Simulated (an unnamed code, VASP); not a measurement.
**Two plane-wave programs on Ta2Al3Sn**

```xyz
6
Lattice="3.9010 0.0000 0.0000 0.0000 3.9010 0.0000 0.0000 0.0000 7.1713" Properties=species:S:1:pos:R:3 pbc="T T T"
Ta    1.9505    0.0000    2.2289
Ta    0.0000    1.9505    4.9424
Al    0.0000    0.0000    0.0000
Al    1.9505    0.0000    4.8920
Al    0.0000    1.9505    2.2793
Sn    1.9505    1.9505    0.0000
```

Change from the starting cell: species swapped into the Mn3CoAs2 type (P-4m2, No. 115).

Alike in both runs: functional PBE; k mesh 10 × 10 × 6; occupations gaussian, width 0.1 eV; no spin polarisation.

The unnamed code relaxed the structure, and its values are those at the end. VASP's run is a single point on that final structure, the one shown.

|  | VASP | unnamed code |
| --- | --- | --- |
| version | VASP 6.6.1 | unnamed code |
| potentials or method | VASP PAW PBE potentials, release 64 (Ta_pv, Al, Sn_d) | scalar-relativistic, plane waves, PAW |
| plane-wave cutoff (eV) | 520 | 420 |
| valence electrons in the cell | 45 | 49 |

|  | VASP | unnamed code | unnamed code less VASP |
| --- | --- | --- | --- |
| gap on the k mesh at the Fermi level (eV) | none | none | - |
| pressure (GPa) | 0.0 | 0.0 | 0.00 |

A gap of «none» marks a metal or a gap that the smearing closes. With one functional, cell and mesh, what is left measures potentials, basis and numerics. VASP's potentials hold 45 valence electrons a cell and the unnamed code's 49, so a difference there can come from the potentials and not from the codes.

Neither program's run includes spin-orbit coupling.

Cost of the runs:

|  | unnamed code | VASP |
| --- | --- | --- |
| wall time | 146 s | not given |
| run on | 1 thread | 1 core |
| processor | Intel Xeon Platinum 8259CL (Skylake/Cascade Lake) | Intel Xeon Platinum 8259CL (Skylake/Cascade Lake) |
| launch command | `dft run input.yaml --threads 1 --pin off --max-ram 2560MiB --backend cpu --events-out ev --progress --plain --runs-dir out` | `mpirun -np 1 vasp_std > vasp.out` |

Each time is that of a single run on a host shared with other jobs, which can slow it. The unnamed code's time covers its whole relaxation, of 5 steps. The unnamed code was a development build. These times show the scale of the cost.
